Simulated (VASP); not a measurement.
Wanted: the native input for a VASP 6.6.1 run.

- Task: single point
- Functional: PBE
- Potentials or basis: VASP PAW PBE potentials, release 64 (Li_sv, Ti_sv)
- Cutoff: 520 eV
- k mesh: 8 × 8 × 8
- Occupations: gaussian, width 0.1 eV
- Spin: no spin polarisation
- Dipole correction: no
- k mesh for the DOS: 12 × 12 × 12
- Occupations for the DOS: tetrahedron
- Further INCAR settings: ALGO = Normal; EDIFF = 1e-06

Crystal: Li5Ti3.

```
Li Ti
1.0
    -3.21709    3.21709    3.21709
     3.21709   -3.21709    3.21709
     3.21709    3.21709   -3.21709
Li Ti
5 3
Direct
  0.00000 0.00000 0.00000
  0.00000 0.00000 0.50000
  0.00000 0.50000 0.00000
  0.50000 0.00000 0.00000
  0.50000 0.50000 0.50000
  0.00000 0.50000 0.50000
  0.50000 0.50000 0.00000
  0.50000 0.00000 0.50000
```

The input as run:

POSCAR

```
Li5Ti3
1.0
   -3.2170918300      3.2170918300      3.2170918300
    3.2170918300     -3.2170918300      3.2170918300
    3.2170918300      3.2170918300     -3.2170918300
Li Ti
5 3
Direct
    0.0000000000      0.0000000000      0.0000000000
    0.0000000000      0.0000000000      0.5000000000
    0.0000000000      0.5000000000      0.0000000000
    0.5000000000      0.0000000000      0.0000000000
    0.5000000000      0.5000000000      0.5000000000
    0.0000000000      0.5000000000      0.5000000000
    0.5000000000      0.5000000000      0.0000000000
    0.5000000000      0.0000000000      0.5000000000
```

INCAR.step1

```
SYSTEM = Li5Ti3
  PREC = Accurate
  ENCUT = 520
  EDIFF = 1E-6
  ISMEAR = 0
  SIGMA = 0.1
  LREAL = .FALSE.
  LASPH = .TRUE.
  NELM = 100
  ALGO = Normal
  ISIF = 2
  LWAVE = .FALSE.
  LCHARG = .TRUE.
  LMAXMIX = 4
  GGA = PE
  NBANDS = 36
```

KPOINTS.step1

```
Automatic mesh
0
G
  8 8 8
  0 0 0
```

INCAR.step2

```
SYSTEM = Li5Ti3
  PREC = Accurate
  ENCUT = 520
  EDIFF = 1E-6
  ISMEAR = -5
  SIGMA = 0.1
  LREAL = .FALSE.
  LASPH = .TRUE.
  NELM = 100
  ALGO = Normal
  ISIF = 2
  LWAVE = .FALSE.
  LCHARG = .FALSE.
  LMAXMIX = 4
  GGA = PE
  LORBIT = 11
  NEDOS = 1001
  ICHARG = 11
```

KPOINTS.step2

```
Automatic mesh
0
G
  12 12 12
  0 0 0
```

Potentials or basis: VASP PAW PBE potentials, release 64 (Li_sv, Ti_sv).

Launch:

```sh
$ cat potpaw_PBE.64/Li_sv/POTCAR potpaw_PBE.64/Ti_sv/POTCAR > POTCAR
$ cp INCAR.step1 INCAR
$ cp KPOINTS.step1 KPOINTS
$ mpirun -np 1 vasp_std > vasp.out
$ cp INCAR.step2 INCAR
$ cp KPOINTS.step2 KPOINTS
$ mpirun -np 1 vasp_std > vasp.out
```

Results of the run:

```
Valence electrons inside the program's atomic spheres : Li 2.09, 2.14 (each value once); Ti 10.08
```

Run time: 4.8 min on 1 thread of Intel(R) Xeon(R) 6975P-C (Granite Rapids) (shared host), peak memory 0.4 GiB.
